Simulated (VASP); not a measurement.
Input of a VASP 6.6.1 run:

The input INCAR:

```
PREC     = Accurate       # precision mode
ENCUT    = 400            # plane-wave cutoff, eV
EDIFF    = 1E-6           # SCF threshold, eV
ISMEAR   = 0              # smearing method
SIGMA    = 0.04           # smearing width, eV
LREAL    = False          # projectors in reciprocal space
LASPH    = True           # aspherical terms in the spheres
NELM     = 120            # most SCF steps
ALGO     = Normal         # electronic algorithm
ISIF     = 2              # what is computed and relaxed
LWAVE    = False          # write WAVECAR
LCHARG   = False          # write CHGCAR
LDIPOL   = True         
IDIPOL   = 3            
DIPOL    = 0.5 0.5 0.378
GGA      = PS             # functional
IVDW     = 12             # dispersion correction
NBANDS   = 20             # bands
GGA_COMPAT= False        
NELMDL   = -8
```

File KPOINTS:

```
regular mesh
0
Gamma
  12 12 1
```

Contents of POSCAR:

```
WS2
1.0
    3.1525916915      0.0000000000      0.0000000000
   -1.5762958458      2.7302244926      0.0000000000
    0.0000000000      0.0000000000     24.5400000000
S W
2 1
Direct
    0.6666666667      0.3333333333      0.3148210402
    0.6666666667      0.3333333333      0.4418927969
    0.3333333333      0.6666666667      0.3784743877
```

Potentials or basis: VASP PAW PBE potentials, release 64 (S, W_sv).

Launch:

```sh
$ cat potpaw_PBE.64/S/POTCAR potpaw_PBE.64/W_sv/POTCAR > POTCAR
$ mpirun -np 1 vasp_std > vasp.out
```

**Question.** What does it give for the largest force?

**Answer.** 0.126 eV/Å.

**Question.** Predict the dispersion energy per atom.

**Answer.** -0.248 eV.

Forces in eV/Å, atoms in the order of the input:
```
S    0.000  0.000 -0.029
S    0.000  0.000  0.126
W    0.000  0.000 -0.098
```

Caveat: the PAW data sets were made with another functional, which shifts forces and pressure a little.

Time and hardware: the PBEsol+D3(BJ) single point behind this (3 atoms in its input) took 1.7 min (wall time) on one MPI rank of Intel Xeon 6455B. The host was shared with other jobs.
